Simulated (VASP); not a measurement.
# SiO2 (P1) in VASP: single point with LDA

Aim: the single point of SiO2 with LDA.

Program: VASP 6.6.1. These are calculated values, not measurements. Logs are shortened: lines on timing, memory, paths and dates and some standing lists are left out, and cuts for length are marked.

## 1. The cell of the first run

The typed cell holds 9 atoms: a = 4.865 Å, b = 4.865 Å, c = 5.364 Å, α = 90.00°, β = 90.00°, γ = 120.00°.

## 2. Single point, LDA (atoms displaced along a vibrational mode)

Input file INCAR:

```
PREC     = Accurate       # precision mode
ENCUT    = 600            # plane-wave cutoff, eV
EDIFF    = 1E-6           # SCF threshold, eV
ISMEAR   = 0              # smearing method
SIGMA    = 0.05           # smearing width, eV
LREAL    = False          # projectors in reciprocal space
LASPH    = True           # aspherical terms in the spheres
NELM     = 120            # most SCF steps
ALGO     = Normal         # electronic algorithm
ISIF     = 2              # what is computed and relaxed
LWAVE    = False          # write WAVECAR
LCHARG   = False          # write CHGCAR
NBANDS   = 34             # bands
GGA_COMPAT= False
```

Input file KPOINTS:

```
Automatic mesh
0
Gamma
  6 6 4
```

Input file POSCAR:

```
SiO2
1.0
    4.8649246827      0.0000000000      0.0000000000
   -2.4324623414      4.2131483627      0.0000000000
    0.0000000000      0.0000000000      5.3638530568
Si O
3 6
Direct
    0.4579335499     -0.0130001266      0.3377388087
   -0.0064297627      0.4692832879      0.6644877524
    0.5467435489      0.5401731850     -0.0022265611
    0.4040785808      0.2474303020      0.1940415093
    0.6805564591      0.1324206151      0.5879194013
    0.8855705191      0.6230342816      0.8825015780
    0.2909219427      0.4453151326      0.7724238354
    0.1122226494      0.6949028127      0.4180147184
    0.6297265141      0.8631174645      0.1450989576
```

Potentials or basis: VASP PAW LDA potentials, release 64 (Si, O).

The run is started by

```bash
> cat potpaw_LDA.64/Si/POTCAR potpaw_LDA.64/O/POTCAR > POTCAR
> mpirun -np 1 vasp_std > vasp.out
```

OUTCAR:

```text
PREC = Accurate
   ENCUT = 600
   EDIFF = 1E-6
   ISMEAR = 0
   LREAL = False
   LASPH = True
   NELM = 120
   ISIF = 2

 ion  position               nearest neighbor table
   1  0.458  0.987  0.338-   4 1.61   9 1.62   8 1.63   5 1.65   2 2.97   3 3.03   2 3.04   3 3.10

   2  0.994  0.469  0.664-   6 1.61   7 1.62   8 1.63   5 1.64   3 2.96   1 2.97   1 3.04   3 3.10

   3  0.547  0.540  0.998-   6 1.61   9 1.62   4 1.62   7 1.63   2 2.96   1 3.03   1 3.10   2 3.10

   4  0.404  0.247  0.194-   1 1.61   3 1.62
   5  0.681  0.132  0.588-   2 1.64   1 1.65
   6  0.886  0.623  0.883-   2 1.61   3 1.61
   7  0.291  0.445  0.772-   2 1.62   3 1.63
   8  0.112  0.695  0.418-   1 1.63   2 1.63
   9  0.630  0.863  0.145-   3 1.62   1 1.62

  LATTYP: Found a hexagonal cell.
 ALAT       =     4.8649246827
 C/A-ratio  =     1.1025562381

  Lattice vectors:

 A1 = (   4.8649246827,   0.0000000000,   0.0000000000)
 A2 = (  -2.4324623414,   4.2131483627,   0.0000000000)
 A3 = (   0.0000000000,   0.0000000000,   5.3638530568)

Analysis of symmetry for initial positions (statically):
=====================================================================
 Subroutine PRICEL returns:
 Original cell was already a primitive cell.

 Routine SETGRP: Setting up the symmetry group for a
 hexagonal supercell.

 Subroutine GETGRP returns: Found  1 space group operations
 (whereof  1 operations were pure point group operations)
 out of a pool of 24 trial point group operations.

The static configuration has the point symmetry C_1 .

Analysis of symmetry for dynamics (positions and initial velocities):
=====================================================================
 Subroutine PRICEL returns:
 Original cell was already a primitive cell.

 Routine SETGRP: Setting up the symmetry group for a
 hexagonal supercell.

 Subroutine GETGRP returns: Found  1 space group operations
 (whereof  1 operations were pure point group operations)
 out of a pool of 24 trial point group operations.

The dynamic configuration has the point symmetry C_1 .

 Subroutine INISYM returns: Found  1 space group operations
 (whereof  1 operations are pure point group operations),
 and found     1 'primitive' translations

----------------------------------------------------------------------------------------

                                     Primitive cell

  volume of cell :     109.9410

  direct lattice vectors                    reciprocal lattice vectors
     4.864924683  0.000000000  0.000000000     0.205553028  0.118676096  0.000000000
    -2.432462341  4.213148363  0.000000000     0.000000000  0.237352192  0.000000000
     0.000000000  0.000000000  5.363853057     0.000000000  0.000000000  0.186433146

  length of vectors
     4.864924683  4.864924683  5.363853057     0.237352192  0.237352192  0.186433146

  position of ions in fractional coordinates (direct lattice)
     0.457933550  0.986999873  0.337738809
     0.993570237  0.469283288  0.664487752
     0.546743549  0.540173185  0.997773439
     0.404078581  0.247430302  0.194041509
     0.680556459  0.132420615  0.587919401
     0.885570519  0.623034282  0.882501578
     0.290921943  0.445315133  0.772423835
     0.112222649  0.694902813  0.418014718
     0.629726514  0.863117465  0.145098958

  ion indices of the primitive-cell ions
   primitive index   ion index
                 1           1
                 2           2
                 3           3
                 4           4
                 5           5
                 6           6
                 7           7
                 8           8
                 9           9

----------------------------------------------------------------------------------------

 KPOINTS: Automatic mesh

Automatic generation of k-mesh.
 Grid dimensions read from file:
 generate k-points for:    6    6    4

 Generating k-lattice:

  Cartesian coordinates                     Fractional coordinates (reciprocal lattice)
     0.034258838  0.019779349  0.000000000     0.166666667  0.000000000  0.000000000
     0.000000000  0.039558699  0.000000000     0.000000000  0.166666667  0.000000000
     0.000000000  0.000000000  0.046608286     0.000000000  0.000000000  0.250000000

  Length of vectors
     0.039558699  0.039558699  0.046608286

  Shift w.r.t. Gamma in fractional coordinates (k-lattice)
     0.000000000  0.000000000  0.000000000

 Subroutine IBZKPT returns following result:
 ===========================================

 Found     76 irreducible k-points:

 Following reciprocal coordinates:
            Coordinates               Weight
  0.000000  0.000000  0.000000      1.000000
  0.166667  0.000000  0.000000      2.000000
  0.000000  0.166667  0.000000      2.000000
 -0.166667  0.166667  0.000000      2.000000
  0.333333  0.000000  0.000000      2.000000
  0.000000  0.333333  0.000000      2.000000
[... 16 lines left out ...]
  0.000000  0.166667  0.250000      2.000000
 -0.166667  0.166667  0.250000      2.000000
 [... further k-points ...]
   k-points           NKPTS =     76   k-points in BZ     NKDIM =     76   number of bands    NBANDS=     34
   number of dos      NEDOS =    301   number of ions     NIONS =      9
   total plane-waves  NPLWV =  76800
   dimension x,y,z NGX =    40 NGY =   40 NGZ =   48
   dimension x,y,z NGXF=    80 NGYF=   80 NGZF=   96
   ions per type =               3   6
   NGX,Y,Z   is equivalent  to a cutoff of  13.67, 13.67, 14.88 a.u.
   NGXF,Y,Z  is equivalent  to a cutoff of  27.34, 27.34, 29.75 a.u.
 SYSTEM =  unknown system
   PREC   = accura    normal or accurate (medium, high low for compatibility)
   ISTART =      0    job   : 0-new  1-cont  2-samecut
   ICHARG =      2    charge: 1-file 2-atom 10-const
   ISPIN  =      1    spin polarized calculation?
   LNONCOLLINEAR =      F non collinear calculations
   LSORBIT =      F    spin-orbit coupling
   LASPH  =      T    aspherical Exc in radial PAW
   ENCUT  =  600.0 eV  44.10 Ry    6.64 a.u.   9.72  9.72 10.71*2*pi/ulx,y,z
   NELM   =    120;   NELMIN=  2; NELMDL= -5     # of ELM steps
   EDIFF  = 0.1E-05   stopping-criterion for ELM
   LREAL  =      F    real-space projection
   EDIFFG = 0.1E-04   stopping-criterion for IOM
   NSW    =      0    number of steps for IOM
   IBRION =     -1    ionic relax: 0-MD 1-quasi-New 2-CG
   NFREE  =      0    steps in history (QN), initial steepest desc. (CG)
   ISIF   =      2    stress and relaxation
   ISYM   =      2    0-nonsym 1-usesym 2-fastsym
   POTIM  = 0.5000    time-step for ionic-motion
   TEBEG  =    0.0;   TEEND  =   0.0 temperature during run
   PSTRESS=    0.0 pullay stress
   NELECT =      48.0000    total number of electrons
   NUPDOWN=      -1.0000    fix difference up-down
   EMIN   =  10.00;   EMAX   =-10.00  energy-range for DOS
   EFERMI =   0.00;   METHOD = LEGACY
   ISMEAR =     0;   SIGMA  =   0.05  broadening in eV -4-tet -1-fermi 0-gaus
   EFERMI_NEDOS =   21; number of points for ismear=-14 and -15
   IALGO  =     38    algorithm
   IMIX   =      4    mixing-type and parameters
     AMIX     =   0.40;   BMIX     =  1.00
     AMIX_MAG =   1.60;   BMIX_MAG =  1.00
  volume/ion in A,a.u.               =      12.22        82.44
  Fermi-wavevector in a.u.,A,eV,Ry     =   1.241944  2.346934 20.985963  1.542425
  Thomas-Fermi vector in A             =   2.376320
   LORBIT       =      0    0 simple, 1 ext, 2 COOP (PROOUT), +10 PAW based schemes
   GGA     = CA    functional components
   LHFCALC =     F    Hartree Fock is set to
   AEXX    =    0.0000 exact exchange contribution
   IVDW    =     0    specifies the selected vdW correction
   LEPSILON=     F    determine dielectric tensor
   LRPA    =     F    only Hartree local field effects (RPA)
 non-spin polarized calculation
 Gauss-broadening in eV      SIGMA  =   0.05
  energy-cutoff  :      600.00
  volume of cell :      109.94
 maximum number of plane-waves:      3684
   NGX = 19   NGY = 19   NGZ = 21

 number of electron      48.0000002 magnetization

 Free energy of the ion-electron system (eV)
  ---------------------------------------------------
  ext. energy  EPLUGINS =         0.00000000
  ---------------------------------------------------
  free energy    TOTEN  =       -77.76570776 eV

  energy without entropy =      -77.76570776  energy(sigma->0) =      -77.76570776

 E-fermi :   1.5134     XC(G=0):  -9.9991

 val. band max:        1.2318848247   @ k =   0.5000   0.0000   0.0000
 cond. band min:       6.7405579559   @ k =   0.0000   0.0000   0.0000
 fundamental gap:      5.5086731312
 Fermi energy:         1.5133939508

 k-point     1 :       0.0000    0.0000    0.0000
  band No.  band energies     occupation
      1     -18.0523      2.00000
      2     -16.4598      2.00000
      3     -16.4128      2.00000
      4     -15.8346      2.00000
      5     -15.7638      2.00000
      6     -15.6509      2.00000
[... 26 lines left out ...]
     33      13.0975      0.00000
     34      13.2927      0.00000

 k-point     2 :       0.1667    0.0000    0.0000
  band No.  band energies     occupation
      1     -17.9618      2.00000
      2     -16.5344      2.00000
      3     -16.4136      2.00000
      4     -15.8783      2.00000
      5     -15.7793      2.00000
      6     -15.6590      2.00000
[... 26 lines left out ...]
     33      12.9306      0.00000
     34      13.1141      0.00000

 k-point     3 :       0.0000    0.1667    0.0000
  band No.  band energies     occupation
      1     -17.9670      2.00000
      2     -16.5439      2.00000
      3     -16.4000      2.00000
      4     -15.8618      2.00000
      5     -15.7878      2.00000
      6     -15.6618      2.00000
[... 26 lines left out ...]
     33      12.9717      0.00000
     34      13.1824      0.00000
[... 704 lines left out ...]
 k-point    23 :       0.0000    0.1667    0.2500
  band No.  band energies     occupation
      1     -17.8471      2.00000
      2     -16.9892      2.00000
      3     -16.0838      2.00000
      4     -15.8621      2.00000
      5     -15.7616      2.00000
      6     -15.6696      2.00000
[... 26 lines left out ...]
     33      12.6627      0.00000
     34      13.1832      0.00000

 k-point    24 :      -0.1667    0.1667    0.2500
  band No.  band energies     occupation
      1     -17.8406      2.00000
      2     -17.0076      2.00000
      3     -16.0737      2.00000
      4     -15.8380      2.00000
      5     -15.7689      2.00000
      6     -15.6847      2.00000
[... 26 lines left out ...]
     33      12.9270      0.00000
     34      13.2961      0.00000

 [... further k-points ...]
[... 5 lines left out ...]
  --------------------------------------------------------------------------------------
  -------------------------------------------------------------------------------------
  Total       -1.4711272     -2.5106159     -2.5131364     -2.1496810     -0.2978723     -2.0560447
  in kB      -21.4388296    -36.5873637    -36.6240945    -31.3274356     -4.3409111    -29.9628681
  external PRESSURE =     -31.5500960 kB  Pullay stress =       0.0000000 kB

 VOLUME and BASIS-vectors are now :
 -----------------------------------------------------------------------------
  energy-cutoff  :      600.00
  volume of cell :      109.94
      direct lattice vectors                 reciprocal lattice vectors
     4.864924683  0.000000000  0.000000000     0.205553028  0.118676096  0.000000000
    -2.432462341  4.213148363  0.000000000     0.000000000  0.237352192  0.000000000
     0.000000000  0.000000000  5.363853057     0.000000000  0.000000000  0.186433146

 POSITION                                       TOTAL-FORCE (eV/Angst)
 -----------------------------------------------------------------------------------
     -0.17303      4.15838      1.81158         0.206172      0.094638     -0.068137
      3.69213      1.97716      3.56421        -0.047168     -0.187882     -0.130812
      1.34592      2.27583      5.35191        -0.164600      0.106640      0.243635
      1.36395      1.04246      1.04081         0.169785      0.221171      0.029057
      2.98875      0.55791      3.15351         0.168288      0.215036     -0.619468
      2.79273      2.62494      4.73361        -0.050735     -0.221831     -0.115015
      0.33210      1.87618      4.14317        -0.002049     -0.115087      0.169767
     -1.14437      2.92773      2.24217         0.239784      0.093882      0.384965
      0.96407      3.63644      0.77829        -0.519477     -0.206565      0.106008
 -----------------------------------------------------------------------------------
    total drift:                                0.000280     -0.000821     -0.000243

  FREE ENERGIE OF THE ION-ELECTRON SYSTEM (eV)
  ---------------------------------------------------
  free  energy   TOTEN  =       -77.7657077635 eV

  energy  without entropy=      -77.7657077635  energy(sigma->0) =      -77.76570776
```

It took 8.1 min on 1 thread of Oxide Virtual Turin-like, shared host; peak memory 0.34 GiB.

What came out:

| Quantity | Value |
| --- | --- |
| Free energy | -77.7657 eV |
| Pressure | -3.2 GPa |
| Largest force | 0.677 eV/Å |
| Band gap on the k mesh | 5.51 eV (least direct gap 5.72 eV) |

Forces on the atoms (eV/Å):
```
Si   0.206  0.095 -0.068
Si  -0.047 -0.188 -0.131
Si  -0.165  0.107  0.244
O    0.170  0.221  0.029
O    0.168  0.215 -0.619
O   -0.051 -0.222 -0.115
O   -0.002 -0.115  0.170
O    0.240  0.094  0.385
O   -0.519 -0.207  0.106
```

Levels at points of the mesh, in eV from the valence-band top:
```csv
k point,band 21,band 22,band 23,band 24,band 25,band 26,band 27,band 28
"(0.00, 0.00, 0.00)",-1.08,-1.07,-0.52,-0.21,5.51,8.74,9.10,9.21
"(0.50, 0.00, 0.00)",-1.10,-0.92,-0.37,0.00,7.90,8.53,9.04,9.24
"(0.00, 0.50, 0.00)",-1.10,-0.82,-0.40,-0.18,7.83,8.58,9.03,9.36
"(0.50, 0.50, 0.00)",-1.10,-0.71,-0.49,-0.41,7.67,8.56,9.05,9.45
"(0.00, 0.00, 0.50)",-1.39,-0.74,-0.28,-0.15,7.29,7.68,8.80,8.87
"(0.50, 0.00, 0.50)",-1.05,-0.79,-0.72,-0.25,8.46,8.64,9.05,9.25
"(0.00, 0.50, 0.50)",-0.99,-0.90,-0.67,-0.28,8.28,8.81,9.06,9.32
"(0.50, 0.50, 0.50)",-1.17,-0.89,-0.63,-0.38,8.12,8.98,9.11,9.58
```

Caveat: the cell differs from its parent crystal (atoms displaced along a vibrational mode); the cell stands under tension. A k mesh can miss the band edges.
